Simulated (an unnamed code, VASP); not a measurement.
## Ga2O3: VASP beside the unnamed code

File INCAR:

```
SYSTEM = Ga2O3
PREC = Accurate
ENCUT = 520
EDIFF = 1E-6
ISMEAR = 0
SIGMA = 0.1
LREAL = .FALSE.
LASPH = .TRUE.
NELM = 100
ALGO = Normal
ISIF = 2
LWAVE = .FALSE.
LCHARG = .FALSE.
GGA = PE
NBANDS = 55
```

KPOINTS

```
Automatic mesh
0
G
  6 6 6
  0 0 0
```

Contents of POSCAR:

```
Ga2O3
1.0
    2.4912495700      1.4383236100      4.4776701900
   -2.4912495700      1.4383236100      4.4776701900
    0.0000000000     -2.8766472200      4.4776701900
Ga O
4 6
Direct
    0.8554000000      0.8554000000      0.8554000000
    0.6446000000      0.6446000000      0.6446000000
    0.1446000000      0.1446000000      0.1446000000
    0.3554000000      0.3554000000      0.3554000000
    0.0548999900      0.4451000100      0.7500000000
    0.7500000000      0.0548999900      0.4451000100
    0.4451000100      0.7500000000      0.0548999900
    0.9451000100      0.5548999900      0.2500000000
    0.2500000000      0.9451000100      0.5548999900
    0.5548999900      0.2500000000      0.9451000100
```

Input for the unnamed code:

```yaml
crystal:
  lattice:
    - [2.49124957, 1.43832361, 4.47767019]
    - [-2.49124957, 1.43832361, 4.47767019]
    - [0.0, -2.87664722, 4.47767019]
  atoms:
    - { symbol: Ga, position: [0.8554, 0.8554, 0.8554] }
    - { symbol: Ga, position: [0.6446, 0.6446, 0.6446] }
    - { symbol: Ga, position: [0.1446, 0.1446, 0.1446] }
    - { symbol: Ga, position: [0.3554, 0.3554, 0.3554] }
    - { symbol: O, position: [0.05489999, 0.44510001, 0.75] }
    - { symbol: O, position: [0.75, 0.05489999, 0.44510001] }
    - { symbol: O, position: [0.44510001, 0.75, 0.05489999] }
    - { symbol: O, position: [0.94510001, 0.55489999, 0.25] }
    - { symbol: O, position: [0.25, 0.94510001, 0.55489999] }
    - { symbol: O, position: [0.55489999, 0.25, 0.94510001] }
basis:
  ecutwfc: 420
kpoints:
  mp_grid: { grid: [6, 6, 6] }
hamiltonian:
  xc: pbe
scf:
  occupations: { method: gaussian, width: 0.1 }
  lower_state_search: "off"
output:
  forces: true
  stress: true
  eigenvalues: true
```

Alike in both runs: task single point; functional PBE; k mesh 6 × 6 × 6; occupations gaussian, width 0.1 eV; no spin polarisation.

|  | VASP | unnamed code |
| --- | --- | --- |
| version | VASP 6.6.1 | unnamed code |
| potentials or method | VASP PAW PBE potentials, release 64 (Ga_d, O) | scalar-relativistic, plane waves, PAW |
| plane-wave cutoff (eV) | 520 | 420 |
| valence electrons in the cell | 88 | 88 |

```csv
,VASP,unnamed code,unnamed code less VASP
gap on the k mesh at the Fermi level (eV),2.86,2.87,+0.007
least direct gap on the mesh (eV),3.12,3.12,+0.007
pressure (GPa),10.8,9.8,-1.06
"traceless stress, the component that is largest in VASP (GPa)",-0.86,-0.78,+0.083
rms of the force components (eV/Å),0.062,0.062,+0.0005
```

Atom by atom the forces differ by 0.007 eV/Å (rms over components).

Cost of the runs:

|  | VASP | unnamed code |
| --- | --- | --- |
| wall time | not given | 8.5 s |
| run on | 1 core | 1 thread |
| processor | Intel Xeon Platinum 8124M (Skylake/Cascade Lake) | Intel Xeon Platinum 8259CL (Skylake/Cascade Lake) |
| launch command | `mpirun -np 1 vasp_std > vasp.out` | `dft run input.yaml --threads 1 --pin off --max-ram 2560MiB --backend cpu --events-out ev --progress --plain --runs-dir out` |

Each time is that of a single run on a shared host, so it is rough. A time includes anything else that the run computed. The unnamed code was a development build.
